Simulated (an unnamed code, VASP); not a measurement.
## One calculation of CdTe, two programs

```
Cd Te
1.0
     0.00000    3.24481    3.24481
     3.24481    0.00000    3.24481
     3.24481    3.24481    0.00000
Cd Te
1 1
Direct
  0.98644 0.01356 0.98644
  0.76195 0.73805 0.76195
```

Change from the starting cell: mode 6 frozen in at -0.088 Å, equal normal strain along x, y and z +0.0000.

Alike in both runs: task single point; functional PBEsol; k mesh 8 × 8 × 8; occupations gaussian, width 0.05 eV; no spin polarisation.

|  | VASP | unnamed code |
| --- | --- | --- |
| version | VASP 6.6.1 | unnamed code |
| potentials or method | VASP PAW PBE potentials, release 64 (Cd, Te), cutoff 500 eV | scalar-relativistic, plane waves, PAW |
| valence electrons in the cell | 18 | 36 |

The unnamed code gave:

- gap on the k mesh at the Fermi level (eV): 0.57
- least direct gap on the mesh (eV): 0.57
- pressure (GPa): 0.4
- traceless stress, the component that is largest in VASP (GPa): 2.25
- rms of the force components (eV/Å): 0.413

Task: Estimate VASP's values.

Result: gap on the k mesh at the Fermi level (eV): 0.57; least direct gap on the mesh (eV): 0.57; pressure (GPa): 0.6; traceless stress, the component that is largest in VASP (GPa): 2.31; rms of the force components (eV/Å): 0.421.

VASP's potentials were made for PBE, not for PBEsol, and the unnamed code warns of the same on its side. Atom by atom the forces differ by 0.008 eV/Å (rms over components). With one functional, cell and mesh, what is left measures potentials, basis and numerics. VASP's potentials hold 18 valence electrons a cell and the unnamed code's 36, so a difference there can come from the potentials and not from the codes.

Neither program's run includes spin-orbit coupling.

Time and hardware:

- unnamed code: 4.2 s of wall time on 1 thread of an AMD EPYC 9R45 (Zen 5), started by `dft run input.yaml --threads 1 --pin off --max-ram 2048MiB --backend cpu --events-out ev --progress --plain --runs-dir out`.

Each time is that of a single run on a shared host, so it is rough. A run may also have computed things that aren't shown. The unnamed code was a development build.
